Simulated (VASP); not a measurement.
# F (P6_3/mmc) in VASP: notebook

The runs below take F through relaxation of shape and atoms at fixed volume, with PBE.

Program: VASP 6.6.1. These are calculated values, not measurements. Logs are shortened: lines on timing, memory, paths and dates and some standing lists are left out, and cuts for length are marked.

## (1) The cell of the first run

The structure is hexagonal, space group P6_3/mmc (No. 194). Conventional cell: a = 2.137 Å, b = 2.137 Å, c = 2.146 Å, α = 90.00°, β = 90.00°, γ = 120.00°. F (site symmetry -6m2) has 14 F at 1.64 to 2.15 Å within 2.2 Å.

## (2) Relaxation of shape and atoms at fixed volume, PBE

The input, INCAR:

```
PREC = Accurate
ENCUT = 600
EDIFF = 1E-6
ISMEAR = -1
SIGMA = 0.05
LREAL = False
LASPH = True
NELM = 80
ALGO = Normal
ISIF = 4
LWAVE = False
LCHARG = False
GGA = PE
IBRION = 2
NSW = 50
EDIFFG = -0.005
```

The input, KPOINTS:

```
regular mesh
0
Gamma
  18 18 10
```

The input, POSCAR:

```
F
1.0
    2.1372153763      0.0000000000      0.0000000000
   -1.0686076882      1.8508828092      0.0000000000
    0.0000000000      0.0000000000      2.1458462372
F
2
Direct
    0.3333333333      0.6666666667      0.2500000000
    0.6666666667      0.3333333333      0.7500000000
```

Potentials or basis: VASP PAW PBE potentials, release 64 (F).

The run is started by

```sh
> cat potpaw_PBE.64/F/POTCAR > POTCAR
> mpirun -np 1 vasp_std > vasp.out
```

OUTCAR:

```text
PREC = Accurate
   ENCUT = 600
   EDIFF = 1E-6
   ISMEAR = -1
   LREAL = False
   LASPH = True
   NELM = 80
   ISIF = 4
   GGA = PE
   IBRION = 2
   NSW = 50
   EDIFFG = -0.005

 ion  position               nearest neighbor table
   1  0.333  0.667  0.250-   2 1.64   2 1.64   2 1.64   2 1.64   2 1.64   2 1.64
   2  0.667  0.333  0.750-   1 1.64   1 1.64   1 1.64   1 1.64   1 1.64   1 1.64

  LATTYP: Found a hexagonal cell.
 ALAT       =     2.1372153763
 C/A-ratio  =     1.0040383674

  Lattice vectors:

 A1 = (   2.1372153763,   0.0000000000,   0.0000000000)
 A2 = (  -1.0686076882,   1.8508828092,   0.0000000000)
 A3 = (   0.0000000000,   0.0000000000,   2.1458462372)

Analysis of symmetry for initial positions (statically):
=====================================================================
 Subroutine PRICEL returns:
 Original cell was already a primitive cell.

 Routine SETGRP: Setting up the symmetry group for a
 hexagonal supercell.

 Subroutine GETGRP returns: Found 24 space group operations
 (whereof 12 operations were pure point group operations)
 out of a pool of 24 trial point group operations.

The static configuration has the point symmetry D_3d.
 The point group associated with its full space group is D_6h.

Analysis of symmetry for dynamics (positions and initial velocities):
=====================================================================
 Subroutine PRICEL returns:
 Original cell was already a primitive cell.

 Routine SETGRP: Setting up the symmetry group for a
 hexagonal supercell.

 Subroutine GETGRP returns: Found 24 space group operations
 (whereof 12 operations were pure point group operations)
 out of a pool of 24 trial point group operations.

The dynamic configuration has the point symmetry D_3d.
 The point group associated with its full space group is D_6h.

 Subroutine INISYM returns: Found 24 space group operations
 (whereof 12 operations are pure point group operations),
 and found     1 'primitive' translations

----------------------------------------------------------------------------------------

                                     Primitive cell

  volume of cell :       8.4884

  direct lattice vectors                    reciprocal lattice vectors
     2.137215376  0.000000000  0.000000000     0.467898561  0.270141360  0.000000000
    -1.068607688  1.850882809  0.000000000     0.000000000  0.540282721  0.000000000
     0.000000000  0.000000000  2.145846237     0.000000000  0.000000000  0.466016615

  length of vectors
     2.137215376  2.137215376  2.145846237     0.540282721  0.540282721  0.466016615

  position of ions in fractional coordinates (direct lattice)
     0.333333333  0.666666667  0.250000000
     0.666666667  0.333333333  0.750000000

  ion indices of the primitive-cell ions
   primitive index   ion index
                 1           1
                 2           2

----------------------------------------------------------------------------------------

 KPOINTS: regular mesh

Automatic generation of k-mesh.
 Grid dimensions read from file:
 generate k-points for:   18   18   10

 Generating k-lattice:

  Cartesian coordinates                     Fractional coordinates (reciprocal lattice)
     0.025994365  0.015007853  0.000000000     0.055555556  0.000000000  0.000000000
     0.000000000  0.030015707  0.000000000     0.000000000  0.055555556  0.000000000
     0.000000000  0.000000000  0.046601662     0.000000000  0.000000000  0.100000000

  Length of vectors
     0.030015707  0.030015707  0.046601662

  Shift w.r.t. Gamma in fractional coordinates (k-lattice)
     0.000000000  0.000000000  0.000000000

 Subroutine IBZKPT returns following result:
 ===========================================

 Found    222 irreducible k-points:

 Following reciprocal coordinates:
            Coordinates               Weight
  0.000000  0.000000  0.000000      1.000000
  0.055556  0.000000  0.000000      6.000000
  0.111111  0.000000  0.000000      6.000000
  0.166667  0.000000  0.000000      6.000000
  0.222222  0.000000  0.000000      6.000000
  0.277778  0.000000  0.000000      6.000000
[... 16 lines left out ...]
  0.333333  0.111111  0.000000     12.000000
  0.388889  0.111111  0.000000     12.000000
 [... further k-points ...]
   k-points           NKPTS =    222   k-points in BZ     NKDIM =    222   number of bands    NBANDS=     11
   number of dos      NEDOS =    301   number of ions     NIONS =      2
   total plane-waves  NPLWV =   5832
   dimension x,y,z NGX =    18 NGY =   18 NGZ =   18
   dimension x,y,z NGXF=    36 NGYF=   36 NGZF=   36
   ions per type =               2
   NGX,Y,Z   is equivalent  to a cutoff of  14.00, 14.00, 13.95 a.u.
   NGXF,Y,Z  is equivalent  to a cutoff of  28.00, 28.00, 27.89 a.u.
 SYSTEM =  unknown system
   PREC   = accura    normal or accurate (medium, high low for compatibility)
   ISTART =      0    job   : 0-new  1-cont  2-samecut
   ICHARG =      2    charge: 1-file 2-atom 10-const
   ISPIN  =      1    spin polarized calculation?
   LNONCOLLINEAR =      F non collinear calculations
   LSORBIT =      F    spin-orbit coupling
   LASPH  =      T    aspherical Exc in radial PAW
   ENCUT  =  600.0 eV  44.10 Ry    6.64 a.u.   4.27  4.27  4.29*2*pi/ulx,y,z
   NELM   =     80;   NELMIN=  2; NELMDL= -5     # of ELM steps
   EDIFF  = 0.1E-05   stopping-criterion for ELM
   LREAL  =      F    real-space projection
   EDIFFG = -.5E-02   stopping-criterion for IOM
   NSW    =     50    number of steps for IOM
   IBRION =      2    ionic relax: 0-MD 1-quasi-New 2-CG
   NFREE  =      1    steps in history (QN), initial steepest desc. (CG)
   ISIF   =      4    stress and relaxation
   ISYM   =      2    0-nonsym 1-usesym 2-fastsym
   POTIM  = 0.5000    time-step for ionic-motion
   TEBEG  =    0.0;   TEEND  =   0.0 temperature during run
   PSTRESS=    0.0 pullay stress
   NELECT =      14.0000    total number of electrons
   NUPDOWN=      -1.0000    fix difference up-down
   EMIN   =  10.00;   EMAX   =-10.00  energy-range for DOS
   EFERMI =   0.00;   METHOD = LEGACY
   ISMEAR =    -1;   SIGMA  =   0.05  broadening in eV -4-tet -1-fermi 0-gaus
   EFERMI_NEDOS =   21; number of points for ismear=-14 and -15
   IALGO  =     38    algorithm
   IMIX   =      4    mixing-type and parameters
     AMIX     =   0.40;   BMIX     =  1.00
     AMIX_MAG =   1.60;   BMIX_MAG =  1.00
  volume/ion in A,a.u.               =       4.24        28.64
  Fermi-wavevector in a.u.,A,eV,Ry     =   1.934234  3.655171 50.902923  3.741259
  Thomas-Fermi vector in A             =   2.965571
   LORBIT       =      0    0 simple, 1 ext, 2 COOP (PROOUT), +10 PAW based schemes
   GGA     = PE    functional components
   LHFCALC =     F    Hartree Fock is set to
   AEXX    =    0.0000 exact exchange contribution
   IVDW    =     0    specifies the selected vdW correction
   LEPSILON=     F    determine dielectric tensor
   LRPA    =     F    only Hartree local field effects (RPA)
 conjugate gradient relaxation of ions
 non-spin polarized calculation
  energy-cutoff  :      600.00
  volume of cell :        8.49
 maximum number of plane-waves:       297
 NGX is ok and might be reduce to    18

--------------------------------------- Ionic step        1  -------------------------------------------

 number of electron      13.9999999 magnetization

 Free energy of the ion-electron system (eV)
  ---------------------------------------------------
  ext. energy  EPLUGINS =         0.00000000
  ---------------------------------------------------
  free energy    TOTEN  =         6.65286324 eV

  energy without entropy =        6.66210539  energy(sigma->0) =        6.65748432

 E-fermi :  11.0015     XC(G=0): -15.6280

 val. band max:       10.9974179390   @ k =   0.2778   0.0000   0.1000
 cond. band min:      11.0173665986   @ k =   0.0556   0.0556   0.3000
 fundamental gap:      0.0199486597
 Fermi energy:        11.0015035691

 k-point     1 :       0.0000    0.0000    0.0000
  band No.  band energies     occupation
      1     -23.6875      2.00000
      2      -6.9815      2.00000
      3       0.2761      2.00000
      4       4.1612      2.00000
      5       4.1612      2.00000
      6       9.8379      2.00000
      7       9.8379      2.00000
      8      12.8686      0.00000
      9      30.4492      0.00000
     10      31.5877      0.00000
     11      44.5612      0.00000
[... 309 lines left out ...]
 k-point    24 :       0.3889    0.1111    0.0000
  band No.  band energies     occupation
      1     -18.3717      2.00000
      2     -13.7234      2.00000
      3      -0.7583      2.00000
      4       3.6661      2.00000
      5       4.2214      2.00000
      6       8.1403      2.00000
      7       8.3019      2.00000
      8      11.5681      0.00002
      9      29.4068      0.00000
     10      39.4293      0.00000
     11      43.6123      0.00000

 [... further k-points ...]

------------------------ aborting loop because EDIFF is reached ----------------------------------------

  FORCE on cell =-STRESS in cart. coord.  units (eV):
  Direction    XX          YY          ZZ          XY          YZ          ZX
  --------------------------------------------------------------------------------------
  -------------------------------------------------------------------------------------
  Total       23.5419302     23.5419302     34.3890788     -0.0000000     -0.0000000     -0.0000000
  in kB     4443.5169379   4443.5169378   6490.9059101     -0.0000001     -0.0000000     -0.0000000
  external PRESSURE =    5125.9799286 kB  Pullay stress =       0.0000000 kB
[... 165 lines left out ...]
  energy  without entropy=        5.1448784037  energy(sigma->0) =        5.14001947

--------------------------------------- Ionic step        6  -------------------------------------------

 number of electron      13.9999986 magnetization

 Free energy of the ion-electron system (eV)
  ---------------------------------------------------
  ext. energy  EPLUGINS =         0.00000000
  ---------------------------------------------------
  free energy    TOTEN  =         5.13515643 eV

  energy without entropy =        5.14488854  energy(sigma->0) =        5.14002248

 E-fermi :   9.6872     XC(G=0): -15.7963

 val. band max:        9.6851779953   @ k =   0.2778   0.0556   0.0000
 cond. band min:       9.6954281583   @ k =   0.2778   0.1111   0.5000
 fundamental gap:      0.0102501630
 Fermi energy:         9.6871837645

 k-point     1 :       0.0000    0.0000    0.0000
  band No.  band energies     occupation
      1     -23.2423      2.00000
      2     -11.7445      2.00000
      3      -3.4615      2.00000
      4       7.9327      2.00000
      5       7.9327      2.00000
      6      10.5174      0.00000
      7      10.5174      0.00000
      8      12.4302      0.00000
      9      34.7409      0.00000
     10      36.3476      0.00000
     11      50.0933      0.00000
[... 309 lines left out ...]
 k-point    24 :       0.3889    0.1111    0.0000
  band No.  band energies     occupation
      1     -16.4575      2.00000
      2     -12.3315      2.00000
      3      -0.6536      2.00000
      4       2.4068      2.00000
      5       3.3429      2.00000
      6       4.5356      2.00000
      7       7.2229      2.00000
      8       9.4768      1.97068
      9      33.2386      0.00000
     10      36.3148      0.00000
     11      42.9002      0.00000

 [... further k-points ...]

------------------------ aborting loop because EDIFF is reached ----------------------------------------

  FORCE on cell =-STRESS in cart. coord.  units (eV):
  Direction    XX          YY          ZZ          XY          YZ          ZX
  --------------------------------------------------------------------------------------
  -------------------------------------------------------------------------------------
  Total       22.3087610     22.3087610     22.3095226     -0.0000000      0.0000000      0.0000000
  in kB     4210.7574189   4210.7574181   4210.9011643     -0.0000006      0.0000000      0.0000000
  external PRESSURE =    4210.8053338 kB  Pullay stress =       0.0000000 kB
[... 17 lines left out ...]
  FREE ENERGIE OF THE ION-ELECTRON SYSTEM (eV)
  ---------------------------------------------------
  free  energy   TOTEN  =         5.1351564342 eV

  energy  without entropy=        5.1448885355  energy(sigma->0) =        5.14002248

 reached required accuracy - stopping structural energy minimisation
```

It took 38 s on 1 thread of Intel Xeon Platinum 8488C (Sapphire Rapids), shared host; peak memory 0.13 GiB.

What came out:

* Free energy: 5.1352 eV
* Energy gained by relaxing: 758.9 meV/atom
* Ionic steps: 6
* Pressure after relaxing: 421.1 GPa
* Band gap on the k mesh: zero (bands 7 and 8 overlap by 4.34 eV)

Step by step:
```csv
step,energy change (eV),largest force (eV/Å),pressure (GPa),volume (Å³)
1,0.0000,0.0000,512.60,8.49
2,-1.4217,0.0000,436.55,8.49
3,-1.5172,0.0000,422.07,8.49
4,-1.5177,0.0000,420.78,8.49
5,-1.5177,0.0000,421.12,8.49
6,-1.5177,0.0000,421.08,8.49
```

Final structure:
```
F
1.0
     1.91705    0.00000    0.00000
    -0.95853    1.66022    0.00000
     0.00000    0.00000    2.66702
F
2
Direct
  0.33333 0.66667 0.25000
  0.66667 0.33333 0.75000
```

Caveat: a cell axis changed by over 15 % at a fixed basis, so the end point is rough.

[end of part 1 of 2]
